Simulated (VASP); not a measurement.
# Os (P6_3/mmc) in VASP: single point with PBE

Aim: the single point of Os with PBE.

Everything below comes from runs of VASP 6.6.1. Logs are shortened: lines on timing, memory, paths and dates and some standing lists are left out, and cuts for length are marked.

**1. The cell of the first run**

The structure is hexagonal, space group P6_3/mmc (No. 194). Conventional cell: a = 2.697 Å, b = 2.697 Å, c = 4.261 Å, α = 90.00°, β = 90.00°, γ = 120.00°. Within 3.5 Å of Os (site symmetry -6m2) lie 12 Os at 2.64 to 2.70 Å.

**2. Single point, PBE**

File INCAR:

```
SYSTEM = Os
PREC = Accurate ; ENCUT = 600
EDIFF = 1E-6 ; ISMEAR = 1
SIGMA = 0.15 ; LREAL = .FALSE.
LASPH = .TRUE. ; NELM = 120
ALGO = Normal ; ISIF = 2
LWAVE = .FALSE. ; LCHARG = .FALSE.
GGA = PE ; NBANDS = 15
GGA_COMPAT = .FALSE.
```

File KPOINTS:

```
Automatic mesh
0
G
  14 14 8
  0 0 0
```

File POSCAR:

```
Os
1.0
    2.6971481730      0.0000000000      0.0000000000
   -1.3485740865      2.3357988390      0.0000000000
    0.0000000000      0.0000000000      4.2613185190
Os
2
Direct
    0.3333333333      0.6666666667      0.2500000000
    0.6666666667      0.3333333333      0.7500000000
```

Potentials or basis: VASP PAW PBE potentials, release 64 (Os).

Launch:

```sh
> cat potpaw_PBE.64/Os/POTCAR > POTCAR
> mpirun -np 1 vasp_std > vasp.out
```

OUTCAR:

```text
SYSTEM = Os
   PREC = Accurate
   ENCUT = 600
   EDIFF = 1E-6
   ISMEAR = 1
   LREAL = .FALSE.
   LASPH = .TRUE.
   NELM = 120
   ISIF = 2
   GGA = PE

 ion  position               nearest neighbor table
   1  0.333  0.667  0.250-   2 2.64   2 2.64   2 2.64   2 2.64   2 2.64   2 2.64
   2  0.667  0.333  0.750-   1 2.64   1 2.64   1 2.64   1 2.64   1 2.64   1 2.64

  LATTYP: Found a hexagonal cell.
 ALAT       =     2.6971481730
 C/A-ratio  =     1.5799348963

  Lattice vectors:

 A1 = (   2.6971481730,   0.0000000000,   0.0000000000)
 A2 = (  -1.3485740865,   2.3357988390,   0.0000000000)
 A3 = (   0.0000000000,   0.0000000000,   4.2613185190)

Analysis of symmetry for initial positions (statically):
=====================================================================
 Subroutine PRICEL returns:
 Original cell was already a primitive cell.

 Routine SETGRP: Setting up the symmetry group for a
 hexagonal supercell.

 Subroutine GETGRP returns: Found 24 space group operations
 (whereof 12 operations were pure point group operations)
 out of a pool of 24 trial point group operations.

The static configuration has the point symmetry D_3d.
 The point group associated with its full space group is D_6h.

Analysis of symmetry for dynamics (positions and initial velocities):
=====================================================================
 Subroutine PRICEL returns:
 Original cell was already a primitive cell.

 Routine SETGRP: Setting up the symmetry group for a
 hexagonal supercell.

 Subroutine GETGRP returns: Found 24 space group operations
 (whereof 12 operations were pure point group operations)
 out of a pool of 24 trial point group operations.

The dynamic configuration has the point symmetry D_3d.
 The point group associated with its full space group is D_6h.

 Subroutine INISYM returns: Found 24 space group operations
 (whereof 12 operations are pure point group operations),
 and found     1 'primitive' translations

----------------------------------------------------------------------------------------

                                     Primitive cell

  volume of cell :      26.8463

  direct lattice vectors                    reciprocal lattice vectors
     2.697148173  0.000000000  0.000000000     0.370761981  0.214059529  0.000000000
    -1.348574086  2.335798839  0.000000000     0.000000000  0.428119059  0.000000000
     0.000000000  0.000000000  4.261318519     0.000000000  0.000000000  0.234669151

  length of vectors
[... 92 lines left out ...]
   PSTRESS=    0.0 pullay stress
   NELECT =      16.0000    total number of electrons
   NUPDOWN=      -1.0000    fix difference up-down
   EMIN   =  10.00;   EMAX   =-10.00  energy-range for DOS
   EFERMI =   0.00;   METHOD = LEGACY
   ISMEAR =     1;   SIGMA  =   0.15  broadening in eV -4-tet -1-fermi 0-gaus
   EFERMI_NEDOS =   21; number of points for ismear=-14 and -15
   IALGO  =     38    algorithm
   IMIX   =      4    mixing-type and parameters
     AMIX     =   0.40;   BMIX     =  1.00
     AMIX_MAG =   1.60;   BMIX_MAG =  1.00
  volume/ion in A,a.u.               =      13.42        90.58
  Fermi-wavevector in a.u.,A,eV,Ry     =   1.377696  2.603468 25.824489  1.898046
  Thomas-Fermi vector in A             =   2.502826
   LORBIT       =      0    0 simple, 1 ext, 2 COOP (PROOUT), +10 PAW based schemes
   GGA     = PE    functional components
   LHFCALC =     F    Hartree Fock is set to
   AEXX    =    0.0000 exact exchange contribution
   IVDW    =     0    specifies the selected vdW correction
   LEPSILON=     F    determine dielectric tensor
   LRPA    =     F    only Hartree local field effects (RPA)
 non-spin polarized calculation
 Methfessel and Paxton  Order N= 1 SIGMA  =   0.15
  energy-cutoff  :      600.00
  volume of cell :       26.85
 maximum number of plane-waves:       929
 NGX is ok and might be reduce to    24

 number of electron      16.0000000 magnetization

 Free energy of the ion-electron system (eV)
  ---------------------------------------------------
  ext. energy  EPLUGINS =         0.00000000
  ---------------------------------------------------
  free energy    TOTEN  =       -22.34907576 eV

  energy without entropy =      -22.34633846  energy(sigma->0) =      -22.34816333

 E-fermi :  10.1474     XC(G=0): -14.2979

 val. band max:       10.1439726028   @ k =   0.0000   0.0000   0.0000
 cond. band min:      10.1536325336   @ k =   0.0714   0.0714   0.3750
 fundamental gap:      0.0096599308
 Fermi energy:        10.1473559576

 k-point     1 :       0.0000    0.0000    0.0000
  band No.  band energies     occupation
      1      -1.2150      2.00000
      2       1.9095      2.00000
      3       6.8556      2.00000
      4       6.8556      2.00000
      5       7.1315      2.00000
      6       7.7579      2.00000
      7       7.7579      2.00000
      8       8.4520      2.00000
      9       8.4520      2.00000
     10      10.1440      1.03817
     11      11.9057     -0.00000
     12      11.9057     -0.00000
     13      19.6874      0.00000
     14      24.1209      0.00000
[... 401 lines left out ...]
      2       4.2886      2.00000
      3       4.3723      2.00000
      4       5.3319      2.00000
      5       6.3236      2.00000
      6       6.6690      2.00000
      7       8.6322      2.00000
      8      11.4905     -0.00000
      9      11.9727     -0.00000
     10      12.3399     -0.00000
     11      15.7598      0.00000
     12      15.8125      0.00000
     13      17.6648      0.00000
     14      23.8411      0.00000
     15      25.6342      0.00000

 [... further k-points ...]

------------------------ aborting loop because EDIFF is reached ----------------------------------------

  FORCE on cell =-STRESS in cart. coord.  units (eV):
  Direction    XX          YY          ZZ          XY          YZ          ZX
  --------------------------------------------------------------------------------------
  -------------------------------------------------------------------------------------
  Total        4.8568199      4.8568199      4.9067416      0.0000000     -0.0000000      0.0000000
  in kB      289.8533594    289.8533602    292.8326706      0.0000000     -0.0000000      0.0000000
  external PRESSURE =     290.8464634 kB  Pullay stress =       0.0000000 kB

 VOLUME and BASIS-vectors are now :
 -----------------------------------------------------------------------------
  energy-cutoff  :      600.00
  volume of cell :       26.85
      direct lattice vectors                 reciprocal lattice vectors
     2.697148173  0.000000000  0.000000000     0.370761981  0.214059529  0.000000000
    -1.348574086  2.335798839  0.000000000     0.000000000  0.428119059  0.000000000
     0.000000000  0.000000000  4.261318519     0.000000000  0.000000000  0.234669151

 POSITION                                       TOTAL-FORCE (eV/Angst)
 -----------------------------------------------------------------------------------
     -0.00000      1.55720      1.06533         0.000000      0.000000      0.000000
      1.34857      0.77860      3.19599        -0.000000      0.000000      0.000000
 -----------------------------------------------------------------------------------
    total drift:                               -0.000000      0.000000     -0.000000

  FREE ENERGIE OF THE ION-ELECTRON SYSTEM (eV)
  ---------------------------------------------------
  free  energy   TOTEN  =       -22.3490757570 eV

  energy  without entropy=      -22.3463384629  energy(sigma->0) =      -22.34816333
```

It took 37 s on 1 thread of Intel Xeon 8481C, shared host; peak memory 0.19 GiB.

What came out:

```yaml
Free_energy: -22.3491 eV
Pressure: 29.1 GPa
Band_gap_on_the_k_mesh: zero (bands 8 and 9 overlap by 4.01 eV)
```

Levels at points of the mesh, in eV from the Fermi level:
```
           k point  band 6  band 7  band 8  band 9  band 10  band 11
(0.00, 0.00, 0.00)   -2.39   -2.39   -1.70   -1.70     0.00     1.76
(0.50, 0.00, 0.00)   -2.75   -2.02    2.16    2.76     2.89     4.67
(0.00, 0.00, 0.50)   -3.49   -3.49   -3.49    0.93     0.93     0.93
(0.50, 0.00, 0.50)   -1.32   -0.20   -0.20    2.52     2.52     3.47
```

Caveat: the cell stands under pressure; spin-orbit coupling is left out, which moves the levels of the heavy elements.
